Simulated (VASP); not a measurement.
# Ge (Fd-3m) in VASP: further runs

The runs below take Ge through single point, with LDA.

All numbers are computed with VASP 6.6.1; they aren't measurements. Logs are shortened: lines on timing, memory, paths and dates and some standing lists are left out, and cuts for length are marked.

**1. The cell of the first run**

The structure is cubic, space group Fd-3m (No. 227). Conventional cell: a = 4.607 Å, b = 4.607 Å, c = 4.607 Å, α = 90.00°, β = 90.00°, γ = 90.00°. Ge (site symmetry -43m) has 4 Ge at 1.99 Å within 2.6 Å.

**2. Single point, LDA (12.22 Å³/atom)**

Input file INCAR:

```
ALGO     = Normal         # electronic algorithm
EDIFF    = 1E-6           # SCF threshold, eV
ENCUT    = 500            # plane-wave cutoff, eV
GGA      = CA             # functional
GGA_COMPAT= False        
ISIF     = 2              # what is computed and relaxed
ISMEAR   = -1             # smearing method
LASPH    = True           # aspherical terms in the spheres
LCHARG   = False          # write CHGCAR
LREAL    = False          # projectors in reciprocal space
LWAVE    = False          # write WAVECAR
NBANDS   = 21             # bands
NELM     = 120            # most SCF steps
PREC     = Accurate       # precision mode
SIGMA    = 0.1            # smearing width, eV
```

Input file KPOINTS:

```
k-points
0
Gamma
  12 12 12
```

Input file POSCAR:

```
Ge
1.0
    0.0000000000      2.3034281676      2.3034281676
    2.3034281676      0.0000000000      2.3034281676
    2.3034281676      2.3034281676      0.0000000000
Ge
2
Direct
   -0.1250000000     -0.1250000000     -0.1250000000
    0.1250000000      0.1250000000      0.1250000000
```

Potentials or basis: VASP PAW LDA potentials, release 64 (Ge_d).

Command:

```sh
$ cat potpaw_LDA.64/Ge_d/POTCAR > POTCAR
$ mpirun -np 1 vasp_std > vasp.out
```

OUTCAR:

```text
EDIFF = 1E-6
   ENCUT = 500
   GGA = CA
   ISIF = 2
   ISMEAR = -1
   LASPH = True
   LREAL = False
   NELM = 120
   PREC = Accurate

 ion  position               nearest neighbor table
   1  0.875  0.875  0.875-   2 1.99   2 1.99   2 1.99   2 1.99
   2  0.125  0.125  0.125-   1 1.99   1 1.99   1 1.99   1 1.99

  LATTYP: Found a face centered cubic cell.
 ALAT       =     4.6068563352

  Lattice vectors:

 A1 = (   0.0000000000,   2.3034281676,   2.3034281676)
 A2 = (   2.3034281676,   0.0000000000,   2.3034281676)
 A3 = (   2.3034281676,   2.3034281676,   0.0000000000)

Analysis of symmetry for initial positions (statically):
=====================================================================
 Subroutine PRICEL returns:
 Original cell was already a primitive cell.

 Routine SETGRP: Setting up the symmetry group for a
 face centered cubic supercell.

 Subroutine GETGRP returns: Found 48 space group operations
 (whereof 12 operations were pure point group operations)
 out of a pool of 48 trial point group operations.

The static configuration has the point symmetry D_3d.
 The point group associated with its full space group is O_h .

Analysis of symmetry for dynamics (positions and initial velocities):
=====================================================================
 Subroutine PRICEL returns:
 Original cell was already a primitive cell.

 Routine SETGRP: Setting up the symmetry group for a
 face centered cubic supercell.

 Subroutine GETGRP returns: Found 48 space group operations
 (whereof 12 operations were pure point group operations)
 out of a pool of 48 trial point group operations.

The dynamic configuration has the point symmetry D_3d.
 The point group associated with its full space group is O_h .

 Subroutine INISYM returns: Found 48 space group operations
 (whereof 12 operations are pure point group operations),
 and found     1 'primitive' translations

----------------------------------------------------------------------------------------

                                     Primitive cell

  volume of cell :      24.4430

  direct lattice vectors                    reciprocal lattice vectors
     0.000000000  2.303428168  2.303428168    -0.217067763  0.217067763  0.217067763
     2.303428168  0.000000000  2.303428168     0.217067763 -0.217067763  0.217067763
     2.303428168  2.303428168  0.000000000     0.217067763  0.217067763 -0.217067763

  length of vectors
     3.257539355  3.257539355  3.257539355     0.375972395  0.375972395  0.375972395

  position of ions in fractional coordinates (direct lattice)
     0.875000000  0.875000000  0.875000000
     0.125000000  0.125000000  0.125000000

  ion indices of the primitive-cell ions
   primitive index   ion index
                 1           1
                 2           2

----------------------------------------------------------------------------------------

 KPOINTS: k-points

Automatic generation of k-mesh.
 Grid dimensions read from file:
 generate k-points for:   12   12   12

 Generating k-lattice:

  Cartesian coordinates                     Fractional coordinates (reciprocal lattice)
    -0.018088980  0.018088980  0.018088980     0.083333333  0.000000000  0.000000000
     0.018088980 -0.018088980  0.018088980     0.000000000  0.083333333  0.000000000
     0.018088980  0.018088980 -0.018088980     0.000000000  0.000000000  0.083333333

  Length of vectors
     0.031331033  0.031331033  0.031331033

  Shift w.r.t. Gamma in fractional coordinates (k-lattice)
     0.000000000  0.000000000  0.000000000

 Subroutine IBZKPT returns following result:
 ===========================================

 Found     72 irreducible k-points:

 Following reciprocal coordinates:
            Coordinates               Weight
  0.000000  0.000000  0.000000      1.000000
  0.083333  0.000000  0.000000      8.000000
  0.166667  0.000000  0.000000      8.000000
  0.250000  0.000000  0.000000      8.000000
  0.333333  0.000000  0.000000      8.000000
  0.416667  0.000000  0.000000      8.000000
[... 16 lines left out ...]
  0.500000  0.166667  0.000000     24.000000
 -0.416667  0.166667  0.000000     24.000000
 [... further k-points ...]
   k-points           NKPTS =     72   k-points in BZ     NKDIM =     72   number of bands    NBANDS=     21
   number of dos      NEDOS =    301   number of ions     NIONS =      2
   total plane-waves  NPLWV =  13824
   dimension x,y,z NGX =    24 NGY =   24 NGZ =   24
   dimension x,y,z NGXF=    48 NGYF=   48 NGZF=   48
   ions per type =               2
   NGX,Y,Z   is equivalent  to a cutoff of  12.25, 12.25, 12.25 a.u.
   NGXF,Y,Z  is equivalent  to a cutoff of  24.50, 24.50, 24.50 a.u.
 SYSTEM =  unknown system
   PREC   = accura    normal or accurate (medium, high low for compatibility)
   ISTART =      0    job   : 0-new  1-cont  2-samecut
   ICHARG =      2    charge: 1-file 2-atom 10-const
   ISPIN  =      1    spin polarized calculation?
   LNONCOLLINEAR =      F non collinear calculations
   LSORBIT =      F    spin-orbit coupling
   LASPH  =      T    aspherical Exc in radial PAW
   ENCUT  =  500.0 eV  36.75 Ry    6.06 a.u.   5.94  5.94  5.94*2*pi/ulx,y,z
   NELM   =    120;   NELMIN=  2; NELMDL= -5     # of ELM steps
   EDIFF  = 0.1E-05   stopping-criterion for ELM
   LREAL  =      F    real-space projection
   EDIFFG = 0.1E-04   stopping-criterion for IOM
   NSW    =      0    number of steps for IOM
   IBRION =     -1    ionic relax: 0-MD 1-quasi-New 2-CG
   NFREE  =      0    steps in history (QN), initial steepest desc. (CG)
   ISIF   =      2    stress and relaxation
   ISYM   =      2    0-nonsym 1-usesym 2-fastsym
   POTIM  = 0.5000    time-step for ionic-motion
   TEBEG  =    0.0;   TEEND  =   0.0 temperature during run
   PSTRESS=    0.0 pullay stress
   NELECT =      28.0000    total number of electrons
   NUPDOWN=      -1.0000    fix difference up-down
   EMIN   =  10.00;   EMAX   =-10.00  energy-range for DOS
   EFERMI =   0.00;   METHOD = LEGACY
   ISMEAR =    -1;   SIGMA  =   0.10  broadening in eV -4-tet -1-fermi 0-gaus
   EFERMI_NEDOS =   21; number of points for ismear=-14 and -15
   IALGO  =     38    algorithm
   IMIX   =      4    mixing-type and parameters
     AMIX     =   0.40;   BMIX     =  1.00
     AMIX_MAG =   1.60;   BMIX_MAG =  1.00
  volume/ion in A,a.u.               =      12.22        82.47
  Fermi-wavevector in a.u.,A,eV,Ry     =   1.712943  3.236992 39.921843  2.934173
  Thomas-Fermi vector in A             =   2.790778
   LORBIT       =      0    0 simple, 1 ext, 2 COOP (PROOUT), +10 PAW based schemes
   GGA     = CA    functional components
   LHFCALC =     F    Hartree Fock is set to
   AEXX    =    0.0000 exact exchange contribution
   IVDW    =     0    specifies the selected vdW correction
   LEPSILON=     F    determine dielectric tensor
   LRPA    =     F    only Hartree local field effects (RPA)
 non-spin polarized calculation
  energy-cutoff  :      500.00
  volume of cell :       24.44
 maximum number of plane-waves:       636
   NGX = 11   NGY = 11   NGZ = 11

 number of electron      27.9999980 magnetization

 Free energy of the ion-electron system (eV)
  ---------------------------------------------------
  ext. energy  EPLUGINS =         0.00000000
  ---------------------------------------------------
  free energy    TOTEN  =        -4.24043365 eV

  energy without entropy =       -4.23322985  energy(sigma->0) =       -4.23683175

 E-fermi :  12.6005     XC(G=0): -13.5882

 val. band max:       12.5582105523   @ k =   0.3333   0.3333   0.0000
 cond. band min:      12.7664891356   @ k =  -0.4167   0.4167   0.0000
 fundamental gap:      0.2082785834
 Fermi energy:        12.6005034556

 k-point     1 :       0.0000    0.0000    0.0000
  band No.  band energies     occupation
      1     -14.2219      2.00000
      2     -14.2219      2.00000
      3     -14.2219      2.00000
      4     -14.1194      2.00000
      5     -14.1194      2.00000
      6     -13.2265      2.00000
[... 13 lines left out ...]
     20      24.6032      0.00000
     21      24.6032      0.00000

 k-point     2 :       0.0833    0.0000    0.0000
  band No.  band energies     occupation
      1     -14.2473      2.00000
      2     -14.2473      2.00000
      3     -14.2179      2.00000
      4     -14.0851      2.00000
      5     -14.0851      2.00000
      6     -13.2369      2.00000
[... 13 lines left out ...]
     20      23.0833      0.00000
     21      23.0833      0.00000

 k-point     3 :       0.1667    0.0000    0.0000
  band No.  band energies     occupation
      1     -14.2819      2.00000
      2     -14.2819      2.00000
      3     -14.2070      2.00000
      4     -14.0276      2.00000
      5     -14.0276      2.00000
      6     -13.2585      2.00000
[... 13 lines left out ...]
     20      22.1296      0.00000
     21      22.6948      0.00000

 k-point     4 :       0.2500    0.0000    0.0000
  band No.  band energies     occupation
      1     -14.3030      2.00000
      2     -14.3030      2.00000
      3     -14.1927      2.00000
      4     -13.9806      2.00000
      5     -13.9806      2.00000
      6     -13.2846      2.00000
[... 13 lines left out ...]
     20      22.3760      0.00000
     21      23.8077      0.00000

 k-point     5 :       0.3333    0.0000    0.0000
  band No.  band energies     occupation
      1     -14.3097      2.00000
      2     -14.3097      2.00000
      3     -14.1787      2.00000
      4     -13.9555      2.00000
      5     -13.9555      2.00000
      6     -13.3145      2.00000
[... 13 lines left out ...]
     20      23.8153      0.00000
     21      25.6224      0.00000

 k-point     6 :       0.4167    0.0000    0.0000
  band No.  band energies     occupation
      1     -14.3079      2.00000
      2     -14.3079      2.00000
      3     -14.1686      2.00000
      4     -13.9491      2.00000
      5     -13.9491      2.00000
      6     -13.3369      2.00000
[... 13 lines left out ...]
     20      25.9055      0.00000
     21      27.5751      0.00000

 k-point     7 :       0.5000    0.0000    0.0000
  band No.  band energies     occupation
      1     -14.3059      2.00000
      2     -14.3059      2.00000
      3     -14.1648      2.00000
      4     -13.9491      2.00000
      5     -13.9491      2.00000
      6     -13.3453      2.00000
[... 13 lines left out ...]
     20      27.8127      0.00000
     21      28.7038      0.00000
[... 291 lines left out ...]
      1     -14.3303      2.00000
      2     -14.2678      2.00000
      3     -14.2424      2.00000
      4     -13.9951      2.00000
      5     -13.8632      2.00000
      6     -13.5123      2.00000
[... 13 lines left out ...]
     20      24.9560      0.00000
     21      25.2355      0.00000

 k-point    21 :       0.3333    0.1667    0.0000
  band No.  band energies     occupation
      1     -14.3595      2.00000
      2     -14.2854      2.00000
      3     -14.2067      2.00000
      4     -13.9479      2.00000
      5     -13.8170      2.00000
      6     -13.5529      2.00000
[... 13 lines left out ...]
     20      25.7739      0.00000
     21      27.0033      0.00000

 k-point    22 :       0.4167    0.1667    0.0000
  band No.  band energies     occupation
      1     -14.3814      2.00000
      2     -14.3015      2.00000
      3     -14.1602      2.00000
      4     -13.9070      2.00000
      5     -13.8076      2.00000
      6     -13.5501      2.00000
[... 13 lines left out ...]
     20      27.5531      0.00000
     21      28.7629      0.00000

 k-point    23 :       0.5000    0.1667    0.0000
  band No.  band energies     occupation
      1     -14.3916      2.00000
      2     -14.3189      2.00000
      3     -14.1151      2.00000
      4     -13.8704      2.00000
      5     -13.8344      2.00000
      6     -13.5127      2.00000
[... 13 lines left out ...]
     20      27.8108      0.00000
     21      28.6291      0.00000

 k-point    24 :      -0.4167    0.1667    0.0000
  band No.  band energies     occupation
      1     -14.3878      2.00000
      2     -14.3377      2.00000
      3     -14.0830      2.00000
      4     -13.8840      2.00000
      5     -13.8381      2.00000
      6     -13.4612      2.00000
[... 13 lines left out ...]
     20      25.2059      0.00000
     21      26.7386      0.00000

 [... further k-points ...]
[... 5 lines left out ...]
  --------------------------------------------------------------------------------------
  -------------------------------------------------------------------------------------
  Total       25.9143462     25.9143462     25.9143462     -0.0000000      0.0000000     -0.0000000
  in kB     1698.6223068   1698.6223068   1698.6223068     -0.0000000      0.0000000     -0.0000000
  external PRESSURE =    1698.6223068 kB  Pullay stress =       0.0000000 kB

 VOLUME and BASIS-vectors are now :
 -----------------------------------------------------------------------------
  energy-cutoff  :      500.00
  volume of cell :       24.44
      direct lattice vectors                 reciprocal lattice vectors
     0.000000000  2.303428168  2.303428168    -0.217067763  0.217067763  0.217067763
     2.303428168  0.000000000  2.303428168     0.217067763 -0.217067763  0.217067763
     2.303428168  2.303428168  0.000000000     0.217067763  0.217067763 -0.217067763

 POSITION                                       TOTAL-FORCE (eV/Angst)
 -----------------------------------------------------------------------------------
      4.03100      4.03100      4.03100         0.000000      0.000000      0.000000
      0.57586      0.57586      0.57586        -0.000000     -0.000000     -0.000000
 -----------------------------------------------------------------------------------
    total drift:                                0.000000      0.000000      0.000000

  FREE ENERGIE OF THE ION-ELECTRON SYSTEM (eV)
  ---------------------------------------------------
  free  energy   TOTEN  =        -4.2404336506 eV

  energy  without entropy=       -4.2332298513  energy(sigma->0) =       -4.23683175
```

Wall time 16 s (1 thread of Intel Xeon (Emerald Rapids), shared host); peak memory 0.14 GiB.

What came out:

| Quantity | Value |
| --- | --- |
| Free energy | -4.2404 eV |
| Pressure | 169.9 GPa |
| Band gap on the k mesh | zero (bands 14 and 15 overlap by 1.01 eV) |

Levels at points of the mesh, in eV from the Fermi level:
| k point | band 10 | band 11 | band 12 | band 13 | band 14 | band 15 | band 16 | band 17 | band 18 | band 19 |
| --- | --- | --- | --- | --- | --- | --- | --- | --- | --- | --- |
| (0.00, 0.00, 0.00) | -25.62 | -18.79 | 0.72 | 0.72 | 0.72 | 3.03 | 3.03 | 3.03 | 6.89 | 8.30 |
| (0.50, 0.00, 0.00) | -25.59 | -14.49 | -11.84 | -2.08 | -2.08 | 3.23 | 4.10 | 4.10 | 6.98 | 15.21 |
| (0.50, 0.50, 0.00) | -25.53 | -11.90 | -11.90 | -5.51 | -5.51 | -0.16 | -0.16 | 15.94 | 15.94 | 17.62 |

Caveat: the cell stands under pressure.

**3. Single point, LDA (20.89 Å³/atom)**

This run uses another cell than the first one, of 20.89 Å³/atom.

Input file INCAR:

```
SYSTEM = Ge
PREC = Accurate ; ENCUT = 500
EDIFF = 1E-6 ; ISMEAR = -1
SIGMA = 0.1 ; LREAL = .FALSE.
LASPH = .TRUE. ; NELM = 120
ALGO = Normal ; ISIF = 2
LWAVE = .FALSE. ; LCHARG = .FALSE.
GGA = CA ; NBANDS = 21
GGA_COMPAT = .FALSE.
```

Input file KPOINTS:

```
Automatic mesh
0
G
  12 12 12
  0 0 0
```

Input file POSCAR:

```
Ge
1.0
    0.0000000000      2.7539944541      2.7539944541
    2.7539944541      0.0000000000      2.7539944541
    2.7539944541      2.7539944541      0.0000000000
Ge
2
Direct
   -0.1250000000     -0.1250000000     -0.1250000000
    0.1250000000      0.1250000000      0.1250000000
```

Potentials or basis: VASP PAW LDA potentials, release 64 (Ge_d).

Command:

```sh
$ cat potpaw_LDA.64/Ge_d/POTCAR > POTCAR
$ mpirun -np 1 vasp_std > vasp.out
```

It took 56 s on 1 thread of Intel Xeon 8481C, shared host; peak memory 0.16 GiB.

The run converged. Its results:

* Free energy: -10.3484 eV
* Pressure: 5.4 GPa
* Band gap on the k mesh: 0.33 eV (least direct gap 0.61 eV)

Levels at points of the mesh, in eV from the valence-band top:
```csv
k point,band 12,band 13,band 14,band 15,band 16,band 17
"(0.00, 0.00, 0.00)",0.00,0.00,0.00,0.61,2.56,2.56
"(0.50, 0.00, 0.00)",-8.04,-1.53,-1.53,0.33,3.76,3.76
"(0.50, 0.50, 0.00)",-9.25,-3.37,-3.37,0.56,0.56,10.09
```

Caveat: the cell stands under pressure.

The gap in the log of VASP goes by the Fermi energy; the results here count the filled bands.